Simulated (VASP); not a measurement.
# Co in VASP: further runs

Co is run at these levels: revPBE; tasks: single point.

Program: VASP 6.6.1. These are calculated values, not measurements. Logs are shortened: lines on timing, memory, paths and dates and some standing lists are left out, and cuts for length are marked.

## Step 1: The cell of the first run

The typed cell holds 2 atoms: a = 4.018 Å, b = 4.018 Å, c = 3.540 Å, α = 102.65°, β = 102.65°, γ = 143.81°.

## Step 2: Single point, revPBE (11.97 Å³/atom)

INCAR

```
PREC = Accurate ; ENCUT = 520
EDIFF = 1E-6 ; ISMEAR = -1
SIGMA = 0.1 ; LREAL = F
LASPH = T ; NELM = 100
ALGO = Normal ; ISIF = 2
LWAVE = F ; LCHARG = F
GGA = RE ; NBANDS = 16
```

KPOINTS

```
Automatic mesh
0
Gamma
  21 21 14
```

POSCAR

```
Co
1.0
   -2.8876273355      2.5130591591      1.2193678869
    2.5130591591     -2.8876273355      1.2193678869
    2.1097185550      2.1097185550     -1.9053901881
Co
2
Direct
    0.9886644562      0.0113355438      1.0000000000
    0.7613355438      0.2386644562      0.5000000000
```

Potentials or basis: VASP PAW PBE potentials, release 64 (Co).

Launch:

```sh
$ cat potpaw_PBE.64/Co/POTCAR > POTCAR
$ mpirun -np 1 vasp_std > vasp.out
```

OUTCAR:

```text
PREC = Accurate
   ENCUT = 520
   EDIFF = 1E-6
   ISMEAR = -1
   LREAL = F
   LASPH = T
   NELM = 100
   ISIF = 2
   GGA = RE

 ion  position               nearest neighbor table
   1  0.989  0.011  0.000-   2 2.43   2 2.43   2 2.48   2 2.48   2 2.48   2 2.48
   2  0.761  0.239  0.500-   1 2.43   1 2.43   1 2.48   1 2.48   1 2.48   1 2.48

  Warning from LATTYP: Got some problem with cell dimensions!
  Tried to take original basis but could not verify dimensions!
  LATTYP: Found a base centered monoclinic cell.
 ALAT       =     2.4956030958
 B/A-ratio  =     3.0604722760
 C/A-ratio  =     1.0062358508
 COS(beta)  =    -0.0001316021

  Lattice vectors:

 A1 = (   2.8876273355,  -2.5130591591,  -1.2193678869)
 A2 = (  -2.5130591591,   2.8876273355,  -1.2193678869)
 A3 = (   1.7351503786,   1.7351503786,   0.5333455857)

Analysis of symmetry for initial positions (statically):
=====================================================================
 Subroutine PRICEL returns:
 Original cell was already a primitive cell.

 Routine SETGRP: Setting up the symmetry group for a
 base centered monoclinic supercell.

 Subroutine GETGRP returns: Found  4 space group operations
 (whereof  2 operations were pure point group operations)
 out of a pool of  4 trial point group operations.

The static configuration has the point symmetry C_2 .
 The point group associated with its full space group is C_2h.

Analysis of symmetry for dynamics (positions and initial velocities):
=====================================================================
 Subroutine PRICEL returns:
 Original cell was already a primitive cell.

 Routine SETGRP: Setting up the symmetry group for a
 base centered monoclinic supercell.

 Subroutine GETGRP returns: Found  4 space group operations
 (whereof  2 operations were pure point group operations)
 out of a pool of  4 trial point group operations.

The dynamic configuration has the point symmetry C_2 .
 The point group associated with its full space group is C_2h.

 Subroutine INISYM returns: Found  4 space group operations
 (whereof  2 operations are pure point group operations),
 and found     1 'primitive' translations

----------------------------------------------------------------------------------------

                                     Primitive cell

[... 82 lines left out ...]
   ISTART =      0    job   : 0-new  1-cont  2-samecut
   ICHARG =      2    charge: 1-file 2-atom 10-const
   ISPIN  =      1    spin polarized calculation?
   LNONCOLLINEAR =      F non collinear calculations
   LSORBIT =      F    spin-orbit coupling
   LASPH  =      T    aspherical Exc in radial PAW
   ENCUT  =  520.0 eV  38.22 Ry    6.18 a.u.   7.47  7.47  6.58*2*pi/ulx,y,z
   NELM   =    100;   NELMIN=  2; NELMDL= -5     # of ELM steps
   EDIFF  = 0.1E-05   stopping-criterion for ELM
   LREAL  =      F    real-space projection
   EDIFFG = 0.1E-04   stopping-criterion for IOM
   NSW    =      0    number of steps for IOM
   IBRION =     -1    ionic relax: 0-MD 1-quasi-New 2-CG
   NFREE  =      0    steps in history (QN), initial steepest desc. (CG)
   ISIF   =      2    stress and relaxation
   ISYM   =      2    0-nonsym 1-usesym 2-fastsym
   POTIM  = 0.5000    time-step for ionic-motion
   TEBEG  =    0.0;   TEEND  =   0.0 temperature during run
   PSTRESS=    0.0 pullay stress
   NELECT =      18.0000    total number of electrons
   NUPDOWN=      -1.0000    fix difference up-down
   EMIN   =  10.00;   EMAX   =-10.00  energy-range for DOS
   EFERMI =   0.00;   METHOD = LEGACY
   ISMEAR =    -1;   SIGMA  =   0.10  broadening in eV -4-tet -1-fermi 0-gaus
   EFERMI_NEDOS =   21; number of points for ismear=-14 and -15
   IALGO  =     38    algorithm
   IMIX   =      4    mixing-type and parameters
     AMIX     =   0.40;   BMIX     =  1.00
     AMIX_MAG =   1.60;   BMIX_MAG =  1.00
  volume/ion in A,a.u.               =      11.97        80.75
  Fermi-wavevector in a.u.,A,eV,Ry     =   1.488804  2.813431 30.157805  2.216536
  Thomas-Fermi vector in A             =   2.601792
   LORBIT       =      0    0 simple, 1 ext, 2 COOP (PROOUT), +10 PAW based schemes
   GGA     = RE    functional components
   LHFCALC =     F    Hartree Fock is set to
   AEXX    =    0.0000 exact exchange contribution
   IVDW    =     0    specifies the selected vdW correction
   LEPSILON=     F    determine dielectric tensor
   LRPA    =     F    only Hartree local field effects (RPA)
 non-spin polarized calculation
  energy-cutoff  :      520.00
  volume of cell :       23.93
 maximum number of plane-waves:       664
 NGX is ok and might be reduce to    30
   NGX = 15   NGY = 15   NGZ = 13

 number of electron      18.0000000 magnetization

 Free energy of the ion-electron system (eV)
  ---------------------------------------------------
  ext. energy  EPLUGINS =         0.00000000
  ---------------------------------------------------
  free energy    TOTEN  =       -12.34861832 eV

  energy without entropy =      -12.16910898  energy(sigma->0) =      -12.25886365

 E-fermi :   8.8412     XC(G=0): -12.7195

 val. band max:        8.8407604090   @ k =  -0.0952   0.0000   0.2857
 cond. band min:       8.8412657208   @ k =  -0.3333   0.3333   0.1429
 fundamental gap:      0.0005053117
 Fermi energy:         8.8412319573

 k-point     1 :       0.0000    0.0000    0.0000
  band No.  band energies     occupation
      1       0.7030      2.00000
      2       4.8067      2.00000
      3       5.7999      2.00000
      4       6.5911      2.00000
      5       7.0821      2.00000
      6       7.8269      1.99992
[... 433 lines left out ...]
      3       5.7729      2.00000
      4       6.1812      2.00000
      5       7.3611      2.00000
      6       7.5332      2.00000
[... 8 lines left out ...]
     15      21.7204      0.00000
     16      23.6248      0.00000

 [... further k-points ...]
[... 5 lines left out ...]
  --------------------------------------------------------------------------------------
  -------------------------------------------------------------------------------------
  Total       -2.1503212     -2.1503212     -1.9217419      0.0197674     -0.0343757     -0.0343757
  in kB     -143.9557907   -143.9557907   -128.6532752      1.3233513     -2.3013248     -2.3013244
  external PRESSURE =    -138.8549522 kB  Pullay stress =       0.0000000 kB

 VOLUME and BASIS-vectors are now :
 -----------------------------------------------------------------------------
  energy-cutoff  :      520.00
  volume of cell :       23.93
      direct lattice vectors                 reciprocal lattice vectors
    -2.887627335  2.513059159  1.219367887     0.122409104  0.307570750  0.476089613
     2.513059159 -2.887627335  1.219367887     0.307570750  0.122409104  0.476089613
     2.109718555  2.109718555 -1.905390188     0.275168640  0.275168640  0.084526923

 POSITION                                       TOTAL-FORCE (eV/Angst)
 -----------------------------------------------------------------------------------
     -2.82641      2.45184      1.21937         0.104000     -0.104000     -0.000000
     -0.54382      2.27897      0.26667        -0.104000      0.104000      0.000000
 -----------------------------------------------------------------------------------
    total drift:                               -0.000000      0.000000     -0.000000

  FREE ENERGIE OF THE ION-ELECTRON SYSTEM (eV)
  ---------------------------------------------------
  free  energy   TOTEN  =       -12.3486183239 eV

  energy  without entropy=      -12.1691089791  energy(sigma->0) =      -12.25886365
```

stdout:

```text
POSCAR found type information on POSCAR Co
 POSCAR found :  1 types and       2 ions
 scaLAPACK will be used
 -----------------------------------------------------------------------------
|                                                                             |
|                                                                             |
|     You enforced a specific xc type in the INCAR file but a different       |
|     I HOPE YOU KNOW WHAT YOU ARE DOING!                                     |
|                                                                             |
 -----------------------------------------------------------------------------

 LDA part: xc-table for (Slater+PW92), standard interpolation
 POSCAR, INCAR and KPOINTS ok, starting setup
 FFT: planning ... GRIDC
 FFT: planning ... GRID_SOFT
 FFT: planning ... GRID
 WAVECAR not read
 entering main loop
```

It took 5.9 min on 1 thread of Intel Xeon 6975P-C (Granite Rapids), shared host; peak memory 0.62 GiB.

Results:

- Free energy: -12.3486 eV
- Pressure: -13.9 GPa
- Largest force: 0.147 eV/Å
- Band gap on the k mesh: zero (bands 9 and 10 overlap by 1.08 eV)

Forces on the atoms (eV/Å):
```
Co   0.104 -0.104  0.000
Co  -0.104  0.104  0.000
```

Caveat: the cell stands under tension; the PAW data sets were made with another functional, which shifts forces and pressure a little; the run has no spin polarisation. Spin polarisation is off, so any magnetic state and its effect on volume and gap are missing.

## Step 3: Single point, revPBE (11.08 Å³/atom)

This run uses another cell than the first one, of 11.08 Å³/atom.

INCAR

```
SYSTEM = Co
  PREC = Accurate
  ENCUT = 520
  EDIFF = 1E-6
  ISMEAR = -1
  SIGMA = 0.1
  LREAL = .FALSE.
  LASPH = .TRUE.
  NELM = 80
  ALGO = Normal
  ISIF = 2
  LWAVE = .FALSE.
  LCHARG = .TRUE.
  GGA = RE
  LELF = .TRUE.
  LVHAR = .TRUE.
  NBANDS = 16
```

KPOINTS

```
regular mesh
0
G
  21 21 14
  0 0 0
```

POSCAR

```
Co
1.0
   -2.8144911835      2.4494098528      1.1884844436
    2.4494098528     -2.8144911835      1.1884844436
    2.0562848258      2.0562848258     -1.8571315694
Co
2
Direct
    0.9886644562      0.0113355438      1.0000000000
    0.7613355438      0.2386644562      0.5000000000
```

Potentials or basis: VASP PAW PBE potentials, release 64 (Co).

Launch:

```sh
$ cat potpaw_PBE.64/Co/POTCAR > POTCAR
$ mpirun -np 1 vasp_std > vasp.out
```

Run time: 12 min. Hardware: 1 thread of Intel Xeon Platinum 8259CL at 2.50GHz (Skylake/Cascade Lake), shared host; peak memory 0.6 GiB.

It converged, with:

```
Free energy            : -12.4346 eV
Pressure               : -0.6 GPa
Largest force          : 0.006 eV/Å
Band gap on the k mesh : zero (bands 9 and 10 overlap by 1.22 eV)
```

Forces in eV/Å, atoms in the order of the input:
```
Co  -0.004  0.004  0.000
Co   0.004 -0.004  0.000
```

Stress tensor (GPa, compression positive):
```
-0.52  0.05  0.04
 0.05 -0.52  0.04
 0.04  0.04 -0.74
```

Levels at points of the mesh, in eV from the Fermi level:
```csv
k point,band 5,band 6,band 7,band 8,band 9,band 10,band 11,band 12,band 13,band 14
"(0.00, 0.00, 0.00)",-1.97,-1.13,-0.97,-0.41,-0.15,0.18,0.66,1.87,8.63,16.15
"(0.00, 0.00, 0.50)",-1.81,-1.81,-1.60,-1.60,0.24,0.24,2.04,2.04,10.88,10.88
```

Caveat: the PAW data sets were made with another functional, which shifts forces and pressure a little; the run has no spin polarisation. Spin polarisation is off, so any magnetic state and its effect on volume and gap are missing.

## Step 4: Single point, revPBE (11.52 Å³/atom)

This run uses another cell than the first one, of 11.52 Å³/atom.

INCAR

```
SYSTEM = Co
ALGO = Normal
EDIFF = 1E-6
ENCUT = 520
GGA = RE
ISIF = 2
ISMEAR = -1
LASPH = .TRUE.
LCHARG = .FALSE.
LREAL = .FALSE.
LWAVE = .FALSE.
NBANDS = 16
NELM = 100
PREC = Accurate
SIGMA = 0.1
```

KPOINTS

```
k-points
0
G
  21 21 14
  0 0 0
```

POSCAR

```
Co
1.0
   -2.8515282095      2.4816426261      1.2041241903
    2.4816426261     -2.8515282095      1.2041241903
    2.0833443082      2.0833443082     -1.8815703136
Co
2
Direct
    0.9886644562      0.0113355438      1.0000000000
    0.7613355438      0.2386644562      0.5000000000
```

Launch:

```sh
$ cat potpaw_PBE.64/Co/POTCAR > POTCAR
$ mpirun -np 1 vasp_std > vasp.out
```

It took 12 min on 1 thread of Intel Xeon Platinum 8259CL at 2.50GHz (Skylake/Cascade Lake), shared host; peak memory 0.61 GiB.

Results (log left out):

```yaml
Free_energy: -12.4099 eV
Pressure: -8.0 GPa
Largest_force: 0.078 eV/Å
Band_gap_on_the_k_mesh: zero (bands 9 and 10 overlap by 1.14 eV)
```

Forces in eV/Å, atoms in the order of the input:
```
Co   0.055 -0.055  0.000
Co  -0.055  0.055  0.000
```

Stress tensor (GPa, compression positive):
```
-8.27  0.10 -0.11
 0.10 -8.27 -0.11
-0.11 -0.11 -7.51
```

Levels at points of the mesh, in eV from the Fermi level:
| k point | band 5 | band 6 | band 7 | band 8 | band 9 | band 10 | band 11 | band 12 | band 13 | band 14 |
| --- | --- | --- | --- | --- | --- | --- | --- | --- | --- | --- |
| (0.00, 0.00, 0.00) | -1.86 | -1.07 | -0.92 | -0.38 | -0.14 | 0.17 | 0.62 | 1.86 | 8.31 | 15.75 |
| (0.00, 0.00, 0.50) | -1.71 | -1.71 | -1.51 | -1.51 | 0.23 | 0.23 | 1.94 | 1.94 | 10.58 | 10.58 |

Caveat: the cell stands under tension; the PAW data sets were made with another functional, which shifts forces and pressure a little; the run has no spin polarisation.

## Step 5: Overview

| cell | gap on the mesh (eV) | pressure (GPa) | largest force (eV/Å) |
| --- | --- | --- | --- |
| a = 4.018, b = 4.018, c = 3.540 Å, angles 102.6, 102.6, 143.8°, 2 atoms | none | -13.9 | 0.15 |
| a = 3.916, b = 3.916, c = 3.450 Å, angles 102.6, 102.6, 143.8°, 2 atoms | none | -0.6 | 0.01 |
| a = 3.967, b = 3.967, c = 3.496 Å, angles 102.6, 102.6, 143.8°, 2 atoms | none | -8.0 | 0.08 |

Alike in all rows: task single point; level revPBE; potentials or basis VASP PAW PBE potentials, release 64 (Co); no spin polarisation; k mesh 21 × 21 × 14; cutoff (eV) 520; smearing fermi-dirac 0.1 eV.

Caveats: the PAW data sets were made with another functional, which shifts forces and pressure a little; the run has no spin polarisation; the cell stands under tension (at least some runs).

Absolute energies hang on the potentials; compare differences alone.
